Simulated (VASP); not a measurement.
Wanted: the native input for a VASP 6.6.1 run.

| Quantity | Value |
| --- | --- |
| Task | single point |
| Functional | PBEsol |
| Potentials or basis | VASP PAW PBE potentials, release 64 (Al) |
| Cutoff | 520 eV |
| k mesh | 15 × 15 × 1 |
| Occupations | fermi-dirac, width 0.1 eV |
| Spin | no spin polarisation |
| Dipole correction | yes |
| Further INCAR settings | ALGO = Normal; EDIFF = 1e-06; NBANDS = 16 |

The structure of Al lies in POSCAR:

```
Al
1.0
    2.8395982910      0.0000000000      0.0000000000
   -1.4197991455      2.4591642566      0.0000000000
    0.0000000000      0.0000000000     25.2741000000
Al
5
Direct
    0.8333333333      0.1666666667      0.3142881639
    0.1666666667      0.8333333333      0.4074033804
    0.5000000000      0.5000000000      0.5000000114
    0.8333333333      0.1666666667      0.5925965672
    0.1666666667      0.8333333333      0.6857118771
```

These files were run (other wordings do the same):

INCAR

```
PREC     = Accurate       # precision mode
ENCUT    = 520            # plane-wave cutoff, eV
EDIFF    = 1E-6           # SCF threshold, eV
ISMEAR   = -1             # smearing method
SIGMA    = 0.1            # smearing width, eV
LREAL    = False          # projectors in reciprocal space
LASPH    = True           # aspherical terms in the spheres
NELM     = 60             # most SCF steps
ALGO     = Normal         # electronic algorithm
ISIF     = 2              # what is computed and relaxed
LWAVE    = False          # write WAVECAR
LCHARG   = False          # write CHGCAR
LDIPOL   = True         
IDIPOL   = 3            
DIPOL    = 0.5 0.5 0.500
GGA      = PS             # functional
NBANDS   = 16             # bands
```

KPOINTS

```
Automatic mesh
0
Gamma
  15 15 1
```

Potentials or basis: VASP PAW PBE potentials, release 64 (Al).

The run is started by

```sh
$ cat potpaw_PBE.64/Al/POTCAR > POTCAR
$ mpirun -np 1 vasp_std > vasp.out
```

Results of the run:

* Largest force: 0.004 eV/Å
* Band gap on the k mesh: zero (an odd number of electrons rules out a gap without spin polarisation)

Caveat: the PAW data sets were made with another functional, which shifts forces and pressure a little.

It took 2.5 min on 1 thread of AMD EPYC 7R43 64-Core Processor (Zen 3) (shared host), peak memory 0.28 GiB.
